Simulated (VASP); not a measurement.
Input of a VASP 6.6.1 run:

File INCAR:

```
  PREC = Accurate
  ENCUT = 500
  EDIFF = 1E-6
  ISMEAR = 0
  SIGMA = 0.1
  LREAL = False
  LASPH = True
  NELM = 120
  ALGO = Normal
  ISIF = 2
  LWAVE = False
  LCHARG = False
  GGA = PE
  NBANDS = 21
  GGA_COMPAT = False
```

File KPOINTS:

```
Automatic mesh
0
Gamma
  4 4 8
```

File POSCAR:

```
B4Ru
1.0
    2.7052210100     -3.2442200200      0.0000000000
    2.7052210100      3.2442200200      0.0000000000
    0.0000000000      0.0000000000      2.4650841000
B Ru
4 1
Direct
    0.7327440800      0.2672559200      0.5000000000
    0.2835574700      0.2835574700      0.0000000000
    0.7164425300      0.7164425300      0.0000000000
    0.2672559200      0.7327440800      0.5000000000
    0.5000000000      0.5000000000      0.5000000000
```

Potentials or basis: VASP PAW PBE potentials, release 64 (B, Ru_pv).

Launch:

```console
$ cat potpaw_PBE.64/B/POTCAR potpaw_PBE.64/Ru_pv/POTCAR > POTCAR
$ mpirun -np 1 vasp_std > vasp.out
```

Q: Estimate the band gap on the k mesh.

A: Zero (bands 13 and 14 overlap by 2.61 eV).

Q: Predict the pressure.

A: 193.9 GPa.

Q: Predict the largest force.

A: 23.962 eV/Å.

Forces in eV/Å, atoms in the order of the input:
```
B     0.000 -23.962   0.000
B   -18.289   0.000   0.000
B    18.289   0.000   0.000
B     0.000  23.962   0.000
Ru    0.000   0.000   0.000
```

Caveat: the k points lie up to 0.38 Å⁻¹ apart, too coarse for converged energies and pressures of a metal; atoms lie so close that the PAW spheres overlap strongly, which falsifies energies and pressures; forces of over 1 eV/Å act on the atoms, so gaps and moduli don't describe the material at rest.

Timing: the PBE single point behind this (5 atoms in its input) took 21 s of wall time on one MPI rank of Intel Xeon (Emerald Rapids). The host was shared with other jobs.
